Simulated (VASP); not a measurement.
# WS2 in VASP: further runs

WS2 is run at these levels: PBEsol+D3(BJ); tasks: single point.

All numbers are computed with VASP 6.6.1; they aren't measurements. Logs are shortened: lines on timing, memory, paths and dates and some standing lists are left out, and cuts for length are marked.

### Step 1. The cell of the first run

The cell holds a slab with vacuum, 3 atoms: a = 3.176 Å, b = 3.176 Å, c = 17.219 Å, α = 90.00°, β = 90.00°, γ = 120.00°.

### Step 2. Single point, PBEsol+D3(BJ) (atoms displaced along a vibrational mode, the cell strained)

File INCAR:

```
SYSTEM = WS2
ALGO = Normal
EDIFF = 1E-6
ENCUT = 520
GGA = PS
ISIF = 2
ISMEAR = 0
IVDW = 12
LASPH = .True.
LCHARG = .True.
LELF = .True.
LREAL = .False.
LVHAR = .True.
LWAVE = .False.
NBANDS = 20
NELM = 80
PREC = Accurate
SIGMA = 0.05
```

File KPOINTS:

```
k-points
0
Gamma
  12 12 2
  0 0 0
```

File POSCAR:

```
WS2
1.0
    3.1758675515      0.0000000000      0.0000000000
   -1.5879337758      2.7503819787      0.0000000000
    0.0000000000      0.0000000000     17.2191130284
W S
1 2
Direct
    0.3333333333      0.6666666667      0.0000000000
    0.6423365588      0.3333333333      0.9071447969
    0.6909967745      0.3333333333      0.0928552031
```

Potentials or basis: VASP PAW PBE potentials, release 64 (W_sv, S).

Run with:

```console
cat potpaw_PBE.64/W_sv/POTCAR potpaw_PBE.64/S/POTCAR > POTCAR
mpirun -np 1 vasp_std > vasp.out
```

OUTCAR:

```text
SYSTEM = WS2
   EDIFF = 1E-6
   ENCUT = 520
   GGA = PS
   ISIF = 2
   ISMEAR = 0
   IVDW = 12
   LASPH = .True.
   LREAL = .False.
   NELM = 80
   PREC = Accurate
 IVDW          = 12

 ion  position               nearest neighbor table
   1  0.333  0.667  0.000-   3 2.38   2 2.38   2 2.43   3 2.43   2 2.48   3 2.48
   2  0.642  0.333  0.907-   1 2.38   1 2.43   1 2.48
   3  0.691  0.333  0.093-   1 2.38   1 2.43   1 2.48

  LATTYP: Found a hexagonal cell.
 ALAT       =     3.1758675515
 C/A-ratio  =     5.4218611920

  Lattice vectors:

 A1 = (   3.1758675515,   0.0000000000,   0.0000000000)
 A2 = (  -1.5879337758,   2.7503819787,   0.0000000000)
 A3 = (   0.0000000000,   0.0000000000,  17.2191130284)

Analysis of symmetry for initial positions (statically):
=====================================================================
 Subroutine PRICEL returns:
 Original cell was already a primitive cell.

 Routine SETGRP: Setting up the symmetry group for a
 hexagonal supercell.

 Subroutine GETGRP returns: Found  2 space group operations
 (whereof  2 operations were pure point group operations)
 out of a pool of 24 trial point group operations.

The static configuration has the point symmetry C_2 .

Analysis of symmetry for dynamics (positions and initial velocities):
=====================================================================
 Subroutine PRICEL returns:
 Original cell was already a primitive cell.

 Routine SETGRP: Setting up the symmetry group for a
 hexagonal supercell.

 Subroutine GETGRP returns: Found  2 space group operations
 (whereof  2 operations were pure point group operations)
 out of a pool of 24 trial point group operations.

The dynamic configuration has the point symmetry C_2 .

 Subroutine INISYM returns: Found  2 space group operations
 (whereof  2 operations are pure point group operations),
 and found     1 'primitive' translations

----------------------------------------------------------------------------------------

                                     Primitive cell

  volume of cell :     150.4064

  direct lattice vectors                    reciprocal lattice vectors
     3.175867552  0.000000000  0.000000000     0.314874592  0.181792931  0.000000000
    -1.587933776  2.750381979  0.000000000     0.000000000  0.363585861  0.000000000
     0.000000000  0.000000000 17.219113028     0.000000000  0.000000000  0.058075001

  length of vectors
     3.175867552  3.175867552 17.219113028     0.363585861  0.363585861  0.058075001

  position of ions in fractional coordinates (direct lattice)
     0.333333333  0.666666667  0.000000000
     0.642336559  0.333333333  0.907144797
     0.690996775  0.333333333  0.092855203

  ion indices of the primitive-cell ions
   primitive index   ion index
                 1           1
                 2           2
                 3           3

----------------------------------------------------------------------------------------

 KPOINTS: k-points

Automatic generation of k-mesh.
 Grid dimensions read from file:
 generate k-points for:   12   12    2

 Generating k-lattice:

  Cartesian coordinates                     Fractional coordinates (reciprocal lattice)
     0.026239549  0.015149411  0.000000000     0.083333333  0.000000000  0.000000000
     0.000000000  0.030298822  0.000000000     0.000000000  0.083333333  0.000000000
     0.000000000  0.000000000  0.029037500     0.000000000  0.000000000  0.500000000

  Length of vectors
     0.030298822  0.030298822  0.029037500

  Shift w.r.t. Gamma in fractional coordinates (k-lattice)
     0.000000000  0.000000000  0.000000000

 Subroutine IBZKPT returns following result:
 ===========================================

 Found     86 irreducible k-points:

 Following reciprocal coordinates:
            Coordinates               Weight
  0.000000  0.000000  0.000000      1.000000
  0.083333  0.000000  0.000000      4.000000
  0.000000  0.083333  0.000000      2.000000
  0.166667  0.000000  0.000000      4.000000
  0.000000  0.166667  0.000000      2.000000
  0.250000  0.000000  0.000000      4.000000
[... 16 lines left out ...]
 -0.083333  0.416667  0.000000      4.000000
 -0.416667  0.333333  0.000000      4.000000
 [... further k-points ...]
   k-points           NKPTS =     86   k-points in BZ     NKDIM =     86   number of bands    NBANDS=     20
   number of dos      NEDOS =    301   number of ions     NIONS =      3
   total plane-waves  NPLWV =  73728
   dimension x,y,z NGX =    24 NGY =   24 NGZ =  128
   dimension x,y,z NGXF=    48 NGYF=   48 NGZF=  256
   ions per type =               1   2
   NGX,Y,Z   is equivalent  to a cutoff of  12.56, 12.56, 12.36 a.u.
   NGXF,Y,Z  is equivalent  to a cutoff of  25.13, 25.13, 24.72 a.u.
 SYSTEM =  WS2
   PREC   = accura    normal or accurate (medium, high low for compatibility)
   ISTART =      0    job   : 0-new  1-cont  2-samecut
   ICHARG =      2    charge: 1-file 2-atom 10-const
   ISPIN  =      1    spin polarized calculation?
   LNONCOLLINEAR =      F non collinear calculations
   LSORBIT =      F    spin-orbit coupling
   LASPH  =      T    aspherical Exc in radial PAW
   ENCUT  =  520.0 eV  38.22 Ry    6.18 a.u.   5.91  5.91 32.02*2*pi/ulx,y,z
   NELM   =     80;   NELMIN=  2; NELMDL= -5     # of ELM steps
   EDIFF  = 0.1E-05   stopping-criterion for ELM
   LREAL  =      F    real-space projection
   EDIFFG = 0.1E-04   stopping-criterion for IOM
   NSW    =      0    number of steps for IOM
   IBRION =     -1    ionic relax: 0-MD 1-quasi-New 2-CG
   NFREE  =      0    steps in history (QN), initial steepest desc. (CG)
   ISIF   =      2    stress and relaxation
   ISYM   =      2    0-nonsym 1-usesym 2-fastsym
   POTIM  = 0.5000    time-step for ionic-motion
   TEBEG  =    0.0;   TEEND  =   0.0 temperature during run
   PSTRESS=    0.0 pullay stress
   NELECT =      26.0000    total number of electrons
   NUPDOWN=      -1.0000    fix difference up-down
   EMIN   =  10.00;   EMAX   =-10.00  energy-range for DOS
   EFERMI =   0.00;   METHOD = LEGACY
   ISMEAR =     0;   SIGMA  =   0.05  broadening in eV -4-tet -1-fermi 0-gaus
   EFERMI_NEDOS =   21; number of points for ismear=-14 and -15
   IALGO  =     38    algorithm
   IMIX   =      4    mixing-type and parameters
     AMIX     =   0.40;   BMIX     =  1.00
     AMIX_MAG =   1.60;   BMIX_MAG =  1.00
  volume/ion in A,a.u.               =      50.14       338.33
  Fermi-wavevector in a.u.,A,eV,Ry     =   0.911963  1.723360 11.315646  0.831677
  Thomas-Fermi vector in A             =   2.036303
   LORBIT       =      0    0 simple, 1 ext, 2 COOP (PROOUT), +10 PAW based schemes
   GGA     = PS    functional components
   LHFCALC =     F    Hartree Fock is set to
   AEXX    =    0.0000 exact exchange contribution
   IVDW    =    12    specifies the selected vdW correction
   LEPSILON=     F    determine dielectric tensor
   LRPA    =     F    only Hartree local field effects (RPA)
 non-spin polarized calculation
 Gauss-broadening in eV      SIGMA  =   0.05
  energy-cutoff  :      520.00
  volume of cell :      150.41
 maximum number of plane-waves:      4096
   NGX = 11   NGY = 11   NGZ = 65

 number of electron      25.9999998 magnetization

 Free energy of the ion-electron system (eV)
  ---------------------------------------------------
  ext. energy  EPLUGINS =         0.00000000
  ---------------------------------------------------
  free energy    TOTEN  =       -25.15239899 eV

  energy without entropy =      -25.15239899  energy(sigma->0) =      -25.15239899

 E-fermi :  -0.8680     XC(G=0):  -4.5231

 val. band max:       -1.2583505829   @ k =   0.3333   0.3333   0.5000
 cond. band min:       0.6156818928   @ k =  -0.3333   0.1667   0.0000
 fundamental gap:      1.8740324758
 Fermi energy:        -0.8680287463

 k-point     1 :       0.0000    0.0000    0.0000
  band No.  band energies     occupation
      1     -75.2844      2.00000
      2     -39.5219      2.00000
      3     -39.3520      2.00000
      4     -39.3503      2.00000
      5     -15.9340      2.00000
      6     -14.3972      2.00000
[... 12 lines left out ...]
     19       4.2555      0.00000
     20       4.3391      0.00000

 k-point     2 :       0.0833    0.0000    0.0000
  band No.  band energies     occupation
      1     -75.2833      2.00000
      2     -39.5178      2.00000
      3     -39.3746      2.00000
      4     -39.3561      2.00000
      5     -15.8193      2.00000
      6     -14.3513      2.00000
[... 12 lines left out ...]
     19       4.3942      0.00000
     20       4.6921      0.00000

 k-point     3 :       0.0000    0.0833    0.0000
  band No.  band energies     occupation
      1     -75.2833      2.00000
      2     -39.5178      2.00000
      3     -39.3734      2.00000
      4     -39.3574      2.00000
      5     -15.8193      2.00000
      6     -14.3513      2.00000
[... 12 lines left out ...]
     19       4.3946      0.00000
     20       4.6975      0.00000

 k-point     4 :       0.1667    0.0000    0.0000
  band No.  band energies     occupation
      1     -75.2801      2.00000
      2     -39.5067      2.00000
      3     -39.4370      2.00000
      4     -39.3707      2.00000
      5     -15.4921      2.00000
      6     -14.2206      2.00000
[... 12 lines left out ...]
     19       4.7921      0.00000
     20       5.4818      0.00000

 k-point     5 :       0.0000    0.1667    0.0000
  band No.  band energies     occupation
      1     -75.2801      2.00000
      2     -39.5066      2.00000
      3     -39.4358      2.00000
      4     -39.3720      2.00000
      5     -15.4918      2.00000
      6     -14.2209      2.00000
[... 12 lines left out ...]
     19       4.7931      0.00000
     20       5.4940      0.00000
[... 353 lines left out ...]
      6     -13.8937      2.00000
[... 12 lines left out ...]
     19       5.8348      0.00000
     20       6.1323      0.00000

 k-point    22 :       0.3333    0.0833    0.0000
  band No.  band energies     occupation
      1     -75.2695      2.00000
      2     -39.6347      2.00000
      3     -39.4683      2.00000
      4     -39.4314      2.00000
      5     -14.1365      2.00000
      6     -13.6962      2.00000
[... 12 lines left out ...]
     19       6.2318      0.00000
     20       6.3999      0.00000

 k-point    23 :      -0.0833    0.4167    0.0000
  band No.  band energies     occupation
      1     -75.2695      2.00000
      2     -39.6337      2.00000
      3     -39.4685      2.00000
      4     -39.4324      2.00000
      5     -14.1363      2.00000
      6     -13.6957      2.00000
[... 12 lines left out ...]
     19       6.2528      0.00000
     20       6.3861      0.00000

 k-point    24 :      -0.4167    0.3333    0.0000
  band No.  band energies     occupation
      1     -75.2695      2.00000
      2     -39.6349      2.00000
      3     -39.4683      2.00000
      4     -39.4311      2.00000
      5     -14.1370      2.00000
      6     -13.6956      2.00000
[... 12 lines left out ...]
     19       6.2128      0.00000
     20       6.4159      0.00000

 [... further k-points ...]

------------------------ aborting loop because EDIFF is reached ----------------------------------------

 Edisp (eV)   -0.73136

 E8    (eV) :    -0.4917

  FORCE on cell =-STRESS in cart. coord.  units (eV):
  Direction    XX          YY          ZZ          XY          YZ          ZX
  --------------------------------------------------------------------------------------
  -------------------------------------------------------------------------------------
  Total      -2.48773    -2.50215    -2.54523     0.00000     0.00000    -2.24017
  in kB     -26.50013   -26.65369   -27.11267     0.00000     0.00000   -23.86299
  external pressure =      -26.76 kB  Pullay stress =        0.00 kB

 VOLUME and BASIS-vectors are now :
 -----------------------------------------------------------------------------
  energy-cutoff  :      520.00
  volume of cell :      150.41
      direct lattice vectors                 reciprocal lattice vectors
     3.175867552  0.000000000  0.000000000     0.314874592  0.181792931  0.000000000
    -1.587933776  2.750381979  0.000000000     0.000000000  0.363585861  0.000000000
     0.000000000  0.000000000 17.219113028     0.000000000  0.000000000  0.058075001

 POSITION                                       TOTAL-FORCE (eV/Angst)
 -----------------------------------------------------------------------------------
     -0.00000      1.83359      0.00000        -0.000000      0.085512      0.000000
      1.51066      0.91679     15.62023         0.700733     -0.042756      0.783371
      1.66520      0.91679      1.59888        -0.700733     -0.042756     -0.783371
 -----------------------------------------------------------------------------------
    total drift:                                0.000000     -0.000000      0.000000

  FREE ENERGIE OF THE ION-ELECTRON SYSTEM (eV)
  ---------------------------------------------------
  free  energy   TOTEN  =       -25.8837619477 eV

  energy  without entropy=      -25.8837619477  energy(sigma->0) =      -25.88376195
```

Run time: 2.2 min. Hardware: 1 thread of Intel Xeon 6975P-C (Granite Rapids), shared host; peak memory 0.41 GiB.

Results:

```
Free energy                : -25.8838 eV
Largest force              : 1.052 eV/Å
Band gap on the k mesh     : 1.87 eV (least direct gap 1.90 eV)
Dispersion energy per atom : -0.244 eV
```

Forces on the atoms (eV/Å):
```
W    0.000  0.086  0.000
S    0.701 -0.043  0.783
S   -0.701 -0.043 -0.783
```

Caveat: the cell differs from its parent crystal (atoms displaced along a vibrational mode, the cell strained); there is no dipole correction, which matters where the two faces differ; the PAW data sets were made with another functional, which shifts forces and pressure a little; spin-orbit coupling is left out, which moves the levels of the heavy elements.

### Step 3. Single point, PBEsol+D3(BJ) (atoms displaced along a vibrational mode, the cell strained)

File INCAR:

```
SYSTEM = WS2
  ALGO = Normal
  EDIFF = 1E-6
  ENCUT = 520
  GGA = PS
  ISIF = 2
  ISMEAR = 0
  IVDW = 12
  LASPH = .TRUE.
  LCHARG = .FALSE.
  LREAL = .FALSE.
  LWAVE = .FALSE.
  NBANDS = 20
  NELM = 80
  PREC = Accurate
  SIGMA = 0.05
```

File KPOINTS:

```
k-points
0
G
  12 12 2
  0 0 0
```

File POSCAR:

```
WS2
1.0
    3.1758675515      0.0000000000      0.0000000000
   -1.5879337758      2.7503819787      0.0000000000
    0.0000000000      0.0000000000     17.2191130284
W S
1 2
Direct
    0.3333333333      0.6666666667      0.0000000000
    0.6545016127      0.3333333333      0.9071447969
    0.6788317206      0.3333333333      0.0928552031
```

Potentials or basis: VASP PAW PBE potentials, release 64 (W_sv, S).

Run with:

```console
cat potpaw_PBE.64/W_sv/POTCAR potpaw_PBE.64/S/POTCAR > POTCAR
mpirun -np 1 vasp_std > vasp.out
```

Run time: 2 min. Hardware: 1 thread of Intel Xeon 6975P-C (Granite Rapids), shared host; peak memory 0.41 GiB.

The run converged. Its results:

```yaml
Free_energy: -25.9244 eV
Largest_force: 0.907 eV/Å
Band_gap_on_the_k_mesh: 1.90 eV (least direct gap 1.91 eV)
Dispersion_energy_per_atom: -0.244 eV
```

Forces in eV/Å, atoms in the order of the input:
```
W    0.000  0.021  0.000
S    0.351 -0.011  0.836
S   -0.351 -0.011 -0.836
```

Levels at points of the mesh, in eV from the valence-band top:
| k point | band 11 | band 12 | band 13 | band 14 | band 15 | band 16 |
| --- | --- | --- | --- | --- | --- | --- |
| (0.00, 0.00, 0.00) | -1.49 | -1.49 | -0.20 | 2.82 | 2.82 | 3.01 |
| (0.50, 0.00, 0.00) | -2.24 | -1.17 | -0.96 | 2.88 | 3.26 | 3.93 |
| (0.00, 0.50, 0.00) | -2.23 | -1.17 | -0.96 | 2.88 | 3.26 | 3.94 |
| (0.00, 0.00, 0.50) | -1.49 | -1.49 | -0.20 | 2.82 | 2.82 | 3.01 |
| (0.50, 0.00, 0.50) | -2.24 | -1.17 | -0.96 | 2.88 | 3.26 | 3.93 |
| (0.00, 0.50, 0.50) | -2.23 | -1.17 | -0.96 | 2.88 | 3.26 | 3.94 |

Caveat: the cell differs from its parent crystal (atoms displaced along a vibrational mode, the cell strained); there is no dipole correction, which matters where the two faces differ; the PAW data sets were made with another functional, which shifts forces and pressure a little; spin-orbit coupling is left out, which moves the levels of the heavy elements.

### Step 4. Single point, PBEsol+D3(BJ) (atoms displaced along a vibrational mode, the cell strained)

File INCAR:

```
SYSTEM = WS2
  ALGO = Normal
  EDIFF = 1E-7
  ENCUT = 520
  GGA = PS
  ISIF = 2
  ISMEAR = 0
  IVDW = 12
  LASPH = .True.
  LCHARG = .False.
  LREAL = .False.
  LWAVE = .False.
  NBANDS = 20
  NELM = 60
  PREC = Accurate
  SIGMA = 0.05
```

File KPOINTS:

```
k-points
0
Gamma
  12 12 2
  0 0 0
```

File POSCAR:

```
WS2
1.0
    3.1758675515      0.0000000000      0.0000000000
   -1.5879337758      2.7503819787      0.0000000000
    0.0000000000      0.0000000000     17.2191130284
W S
1 2
Direct
    0.3333333333      0.6666666667      0.0000000000
    0.6605841397      0.3333333333      0.9071447969
    0.6727491936      0.3333333333      0.0928552031
```

Run with:

```console
cat potpaw_PBE.64/W_sv/POTCAR potpaw_PBE.64/S/POTCAR > POTCAR
mpirun -np 1 vasp_std > vasp.out
```

Run time: 2.1 min. Hardware: 1 thread of Intel Xeon 6975P-C (Granite Rapids), shared host; peak memory 0.42 GiB.

The run converged. Its results:

- Free energy: -25.9345 eV
- Largest force: 0.868 eV/Å
- Band gap on the k mesh: 1.90 eV (least direct gap 1.91 eV)
- Dispersion energy per atom: -0.244 eV

Forces on the atoms (eV/Å):
```
W    0.000  0.005  0.000
S    0.175 -0.003  0.850
S   -0.175 -0.003 -0.850
```

Levels at points of the mesh, in eV from the valence-band top:
```csv
k point,band 9,band 10,band 11,band 12,band 13,band 14,band 15,band 16,band 17,band 18
"(0.00, 0.00, 0.00)",-2.69,-2.21,-1.49,-1.49,-0.20,2.85,2.86,2.98,2.98,4.96
"(0.50, 0.00, 0.00)",-4.39,-3.29,-2.23,-1.17,-0.96,2.88,3.26,3.94,4.59,5.06
"(0.00, 0.50, 0.00)",-4.39,-3.29,-2.23,-1.17,-0.96,2.88,3.26,3.94,4.58,5.06
"(0.00, 0.00, 0.50)",-2.69,-2.21,-1.49,-1.49,-0.20,2.85,2.86,2.98,2.98,5.00
"(0.50, 0.00, 0.50)",-4.39,-3.29,-2.23,-1.17,-0.96,2.88,3.26,3.94,4.59,5.06
"(0.00, 0.50, 0.50)",-4.39,-3.29,-2.23,-1.17,-0.96,2.88,3.26,3.94,4.58,5.06
```

Caveat: the cell differs from its parent crystal (atoms displaced along a vibrational mode, the cell strained); there is no dipole correction, which matters where the two faces differ; the PAW data sets were made with another functional, which shifts forces and pressure a little; spin-orbit coupling is left out, which moves the levels of the heavy elements.

### Step 5. Overview

| cell | gap on the mesh (eV) | largest force (eV/Å) |
| --- | --- | --- |
| as given, atomic positions A | 1.87 | 1.05 |
| as given, atomic positions B | 1.90 | 0.91 |
| as given, atomic positions C | 1.90 | 0.87 |

Alike in all rows: task single point; level PBEsol+D3(BJ); potentials or basis VASP PAW PBE potentials, release 64 (W_sv, S); no spin polarisation; k mesh 12 × 12 × 2; cutoff (eV) 520; smearing gaussian 0.05 eV.

Caveats: there is no dipole correction, which matters where the two faces differ; the PAW data sets were made with another functional, which shifts forces and pressure a little; spin-orbit coupling is left out, which moves the levels of the heavy elements.

Absolute energies hang on the potentials; compare differences alone.
